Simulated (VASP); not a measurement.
# SnO in VASP: single point with PBE+D3(BJ)

Aim: the single point of SnO with PBE+D3(BJ).

Everything below comes from runs of VASP 6.6.1. Logs are shortened: lines on timing, memory, paths and dates and some standing lists are left out, and cuts for length are marked.

### Step 1. The cell of the first run

The cell holds a slab with vacuum, 8 atoms: a = 3.940 Å, b = 3.376 Å, c = 22.827 Å, α = 90.00°, β = 90.00°, γ = 90.00°.

### Step 2. Single point, PBE+D3(BJ) (layers slid over each other)

The input, INCAR:

```
  PREC = Accurate
  ENCUT = 520
  EDIFF = 1E-6
  ISMEAR = 0
  SIGMA = 0.05
  LREAL = False
  LASPH = True
  NELM = 120
  ALGO = Normal
  ISIF = 2
  LWAVE = False
  LCHARG = False
  LDIPOL = True
  IDIPOL = 3
  DIPOL = 0.5 0.5 0.410
  GGA = PE
  IVDW = 12
  NBANDS = 50
  GGA_COMPAT = False
  NELMDL = -8
```

The input, KPOINTS:

```
Automatic mesh
0
Gamma
  7 8 1
```

The input, POSCAR:

```
SnO
1.0
    3.9397224397      0.0000000000      0.0000000000
    0.0000000000      3.3762906050      0.0000000000
    0.0000000000      0.0000000000     22.8268132960
Sn O
4 4
Direct
    0.1289478484      0.2500000000      0.3138154483
    0.6289478484      0.7500000000      0.1971365841
    0.1289478484     -0.1250000000      0.6232500836
    0.6289478484      0.3750000000      0.5065712195
    0.4310521516      0.7500000000      0.2846288212
   -0.0689478484      0.2500000000      0.2263232112
    0.4310521516      0.3750000000      0.5940634566
   -0.0689478484     -0.1250000000      0.5357578465
```

Potentials or basis: VASP PAW PBE potentials, release 64 (Sn_d, O).

Command:

```
$ cat potpaw_PBE.64/Sn_d/POTCAR potpaw_PBE.64/O/POTCAR > POTCAR
$ mpirun -np 1 vasp_std > vasp.out
```

OUTCAR:

```text
PREC = Accurate
   ENCUT = 520
   EDIFF = 1E-6
   ISMEAR = 0
   LREAL = False
   LASPH = True
   NELM = 120
   ISIF = 2
   GGA = PE
   IVDW = 12
   NELMDL = -8
 IVDW          = 12

 ion  position               nearest neighbor table
   1  0.129  0.250  0.314-   6 2.14   5 2.17   5 2.17   2 3.72   2 3.72   2 3.72   2 3.72
   2  0.629  0.750  0.197-   5 2.14   6 2.17   6 2.17   1 3.72   1 3.72   1 3.72   1 3.72
   3  0.129  0.875  0.623-   8 2.14   7 2.17   7 2.17   4 3.72   4 3.72   4 3.72   4 3.72
   4  0.629  0.375  0.507-   7 2.14   8 2.17   8 2.17   3 3.72   3 3.72   3 3.72   3 3.72
   5  0.431  0.750  0.285-   2 2.14   1 2.17   1 2.17
   6  0.931  0.250  0.226-   1 2.14   2 2.17   2 2.17
   7  0.431  0.375  0.594-   4 2.14   3 2.17   3 2.17
   8  0.931  0.875  0.536-   3 2.14   4 2.17   4 2.17

  LATTYP: Found a simple orthorhombic cell.
 ALAT       =     3.3762906050
 B/A-ratio  =     1.1668789511
 C/A-ratio  =     6.7609148520

  Lattice vectors:

 A1 = (   0.0000000000,  -3.3762906050,   0.0000000000)
 A2 = (   3.9397224397,   0.0000000000,   0.0000000000)
 A3 = (   0.0000000000,   0.0000000000,  22.8268132960)

Analysis of symmetry for initial positions (statically):
=====================================================================
 Subroutine PRICEL returns:
 Original cell was already a primitive cell.

 Routine SETGRP: Setting up the symmetry group for a
 simple orthorhombic supercell.

 Subroutine GETGRP returns: Found  2 space group operations
 (whereof  1 operations were pure point group operations)
 out of a pool of  8 trial point group operations.

The static configuration has the point symmetry C_1 .
 The point group associated with its full space group is C_2 .

Analysis of symmetry for dynamics (positions and initial velocities):
=====================================================================
 Subroutine PRICEL returns:
 Original cell was already a primitive cell.

 Routine SETGRP: Setting up the symmetry group for a
 simple orthorhombic supercell.

 Subroutine GETGRP returns: Found  2 space group operations
 (whereof  1 operations were pure point group operations)
 out of a pool of  8 trial point group operations.

The dynamic configuration has the point symmetry C_1 .
 The point group associated with its full space group is C_2 .

 Subroutine INISYM returns: Found  2 space group operations
 (whereof  1 operations are pure point group operations),
 and found     1 'primitive' translations

----------------------------------------------------------------------------------------

[... 114 lines left out ...]
   ISMEAR =     0;   SIGMA  =   0.05  broadening in eV -4-tet -1-fermi 0-gaus
   EFERMI_NEDOS =   21; number of points for ismear=-14 and -15
   IALGO  =     38    algorithm
   IMIX   =      4    mixing-type and parameters
     AMIX     =   0.40;   BMIX     =  1.00
     AMIX_MAG =   1.60;   BMIX_MAG =  1.00
  volume/ion in A,a.u.               =      37.95       256.13
  Fermi-wavevector in a.u.,A,eV,Ry     =   1.049513  1.983292 14.986518  1.101478
  Thomas-Fermi vector in A             =   2.184479
   LORBIT       =      0    0 simple, 1 ext, 2 COOP (PROOUT), +10 PAW based schemes
   GGA     = PE    functional components
   LHFCALC =     F    Hartree Fock is set to
   AEXX    =    0.0000 exact exchange contribution
   IVDW    =    12    specifies the selected vdW correction
   LEPSILON=     F    determine dielectric tensor
   LRPA    =     F    only Hartree local field effects (RPA)
 non-spin polarized calculation
 Gauss-broadening in eV      SIGMA  =   0.05
  energy-cutoff  :      520.00
  volume of cell :      303.63
 maximum number of plane-waves:      8229
 NGX is ok and might be reduce to    30
   NGX = 15   NGY = 13   NGZ = 85

 dipolmoment           0.000000      0.000000      0.000311 electrons x Angstroem

 number of electron      80.0000010 magnetization

 dipolmoment           0.000000      0.000000     -0.000014 electrons x Angstroem

 Free energy of the ion-electron system (eV)
  ---------------------------------------------------
  ext. energy  EPLUGINS =         0.00000000
  ---------------------------------------------------
  free energy    TOTEN  =       -44.77898926 eV

  energy without entropy =      -44.77898926  energy(sigma->0) =      -44.77898926

 E-fermi :   0.0327     XC(G=0):  -5.6215

 val. band max:       -0.2159414887   @ k =   0.2857   0.3750   0.0000
 cond. band min:       2.1344528187   @ k =   0.0000   0.5000   0.0000
 fundamental gap:      2.3503943074
 Fermi energy:         0.0327475595

 k-point     1 :       0.0000    0.0000    0.0000
  band No.  band energies     occupation
      1     -20.8295      2.00000
      2     -20.8294      2.00000
      3     -20.5213      2.00000
      4     -20.5212      2.00000
      5     -20.4567      2.00000
      6     -20.4566      2.00000
[... 1049 lines left out ...]
     49       6.8443      0.00000
     50       6.9021      0.00000

------------------------ aborting loop because EDIFF is reached ----------------------------------------

 vacuum level on the upper side and lower side of the slab       (xc-potential included)        -0.227        -0.228

 Edisp (eV)   -1.30057

 E8    (eV) :    -0.5775

  FORCE on cell =-STRESS in cart. coord.  units (eV):
  Direction    XX          YY          ZZ          XY          YZ          ZX
  --------------------------------------------------------------------------------------
  -------------------------------------------------------------------------------------
  Total       0.04373     0.08973    -0.19541     0.00000     0.01224     0.00000
  in kB       0.23074     0.47346    -1.03110     0.00000     0.06461     0.00000
  external pressure =       -0.11 kB  Pullay stress =        0.00 kB

 VOLUME and BASIS-vectors are now :
 -----------------------------------------------------------------------------
  energy-cutoff  :      520.00
  volume of cell :      303.63
      direct lattice vectors                 reciprocal lattice vectors
     3.939722440  0.000000000  0.000000000     0.253824988  0.000000000  0.000000000
     0.000000000  3.376290605  0.000000000     0.000000000  0.296183035  0.000000000
     0.000000000  0.000000000 22.826813296     0.000000000  0.000000000  0.043808130

 POSITION                                       TOTAL-FORCE (eV/Angst)
 -----------------------------------------------------------------------------------
      0.50802      0.84407      7.16341        -0.025469     -0.001841      0.163243
      2.47788      2.53222      4.50000        -0.029158     -0.000548     -0.072138
      0.50802      2.95425     14.22681        -0.029158      0.000548      0.072138
      2.47788      1.26611     11.56341        -0.025469      0.001841     -0.163243
      1.69823      2.53222      6.49717         0.029087     -0.001324      0.014141
      3.66809      0.84407      5.16624         0.025541      0.001031     -0.007261
      1.69823      1.26611     13.56058         0.025541     -0.001031      0.007261
      3.66809      2.95425     12.22964         0.029087      0.001324     -0.014141
 -----------------------------------------------------------------------------------
    total drift:                               -0.001340     -0.000000     -0.000640

  FREE ENERGIE OF THE ION-ELECTRON SYSTEM (eV)
  ---------------------------------------------------
  free  energy   TOTEN  =       -46.0795621593 eV

  energy  without entropy=      -46.0795621593  energy(sigma->0) =      -46.07956216

 vacuum level on the upper side and lower side of the slab         4.959         4.960
```

OSZICAR:

```text
N       E                     dE             d eps       ncg     rms          rms(c)
DAV:   1     0.957408096435E+03    0.95741E+03   -0.38051E+04  2152   0.184E+03
DAV:   2     0.134965356187E+03   -0.82244E+03   -0.79223E+03  2224   0.518E+02
DAV:   3    -0.394806059915E+02   -0.17445E+03   -0.16902E+03  2444   0.222E+02
[... 17 lines left out ...]
DAV:  21    -0.447789166477E+02   -0.17811E-03   -0.15104E-05  2122   0.316E-02    0.368E-03
DAV:  22    -0.447789610800E+02   -0.44432E-04   -0.47380E-06  1914   0.120E-02    0.416E-03
DAV:  23    -0.447789822133E+02   -0.21133E-04   -0.11338E-06  1494   0.111E-02    0.134E-03
DAV:  24    -0.447789882946E+02   -0.60813E-05   -0.37807E-07  1460   0.532E-03    0.101E-03
DAV:  25    -0.447789892650E+02   -0.97033E-06   -0.15279E-07  1418   0.351E-03
   1 F= -.46079562E+02 E0= -.46079562E+02  d E =-.363475E-13
```

Wall time 14 min (1 thread of Oxide Virtual Turin-like, shared host); peak memory 0.5 GiB.

What came out:

```
Free energy                : -46.0796 eV
Largest force              : 0.165 eV/Å
Band gap on the k mesh     : 2.35 eV (least direct gap 2.44 eV)
Dispersion energy per atom : -0.163 eV
```

Forces on the atoms (eV/Å):
```
Sn  -0.025 -0.002  0.163
Sn  -0.029 -0.001 -0.072
Sn  -0.029  0.001  0.072
Sn  -0.025  0.002 -0.163
O    0.029 -0.001  0.014
O    0.026  0.001 -0.007
O    0.026 -0.001  0.007
O    0.029  0.001 -0.014
```

Caveat: the cell differs from its parent crystal (layers slid over each other); spin-orbit coupling is left out, which moves the levels of the heavy elements.
